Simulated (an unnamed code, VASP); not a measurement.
This is a calculation of Sn for the unnamed code.

File input.yaml:

```yaml
crystal:
  lattice:
    - [-1.726539, 1.775547, 2.338342]
    - [1.726539, -1.775547, 2.338342]
    - [1.726539, 1.775547, -2.338342]
  atoms:
    - { symbol: Sn, position: [0.0, 0.0, 0.0] }
hamiltonian:
  xc: r2scan
  pseudopotentials: { kind: paw }
kpoints:
  mp_grid: { grid: [11, 11, 11] }
scf:
  occupations: { method: fermi_dirac, width: 0.05 }
output:
  forces: true
  stress: true
  eigenvalues: true
relax:
  f_tol: 0.01
  max_steps: 40
  cell: { stress_tol: 0.05 }
```

Potentials or basis: unnamed-code PAW.

Run with:

```bash
$ dft run input.yaml --threads 2 --pin off --max-ram 5632MiB --backend cpu --events-out ev --progress --plain --runs-dir out
```

Translate it to VASP 6.6.1. Potentials there: VASP PAW PBE potentials, release 64 (Sn_d).

As run (the cutoff follows the program's own potentials):

The input POSCAR:

```
Sn
1.0
   -1.7265390000      1.7755470000      2.3383420000
    1.7265390000     -1.7755470000      2.3383420000
    1.7265390000      1.7755470000     -2.3383420000
Sn
1
Direct
    0.0000000000      0.0000000000      0.0000000000
```

INCAR.step1

```
SYSTEM = Sn
PREC = Accurate ; ENCUT = 600
ISMEAR = -1 ; SIGMA = 0.05
LREAL = .False. ; LASPH = .True.
NELM = 100 ; GGA = PE
ALGO = Normal ; EDIFF = 1E-4
LWAVE = .True. ; LCHARG = .False.
```

The input INCAR.step2:

```
SYSTEM = Sn
PREC = Accurate ; ENCUT = 600
EDIFF = 1E-7 ; ISMEAR = -1
SIGMA = 0.05 ; LREAL = .False.
LASPH = .True. ; NELM = 100
ALGO = Normal ; ISIF = 3
LWAVE = .False. ; LCHARG = .False.
METAGGA = R2SCAN ; LMIXTAU = .True.
IBRION = 2 ; NSW = 60
EDIFFG = -0.01 ; ISTART = 1
```

KPOINTS

```
regular mesh
0
Gamma
  11 11 11
  0 0 0
```

Potentials or basis: VASP PAW PBE potentials, release 64 (Sn_d).

Run with:

```bash
$ cat potpaw_PBE.64/Sn_d/POTCAR > POTCAR
$ cp INCAR.step1 INCAR
$ mpirun -np 1 vasp_std > vasp.out
$ cp INCAR.step2 INCAR
$ mpirun -np 1 vasp_std > vasp.out
```

Both were run:

|  | VASP | unnamed code | unnamed code less VASP |
| --- | --- | --- | --- |
| gap on the k mesh at the Fermi level, each at its own relaxed structure (eV) | none | none | - |
| relaxed volume (Å³/atom) | 27.38 | 27.35 | -0.026 |
| relaxed length of the cell vector where the two differ most in proportion (Å) | 3.364 | 3.365 | +0.0003 |

VASP's potentials were made for PBE, not for r2SCAN. A gap of «none» marks a metal or a gap that the smearing closes.

Noted on the unnamed code's run: the plane-wave basis is chosen anew once the cell has moved, so the energies of steps on either side of that aren't comparable.

Cost of the runs:

|  | unnamed code | VASP |
| --- | --- | --- |
| wall time | 31 s | not given |
| run on | 2 threads | 1 core |
| processor | Arm Neoverse V2 | Intel Xeon 6975P-C (Granite Rapids) |
| launch command | `dft run input.yaml --threads 2 --pin off --max-ram 5632MiB --backend cpu --events-out ev --progress --plain --runs-dir out` | `mpirun -np 1 vasp_std > vasp.out` |

Each time is that of a single run on a host shared with other jobs, which can slow it. The unnamed code's time covers its whole relaxation, of 7 steps. The unnamed code was a development build. These times show the scale of the cost.
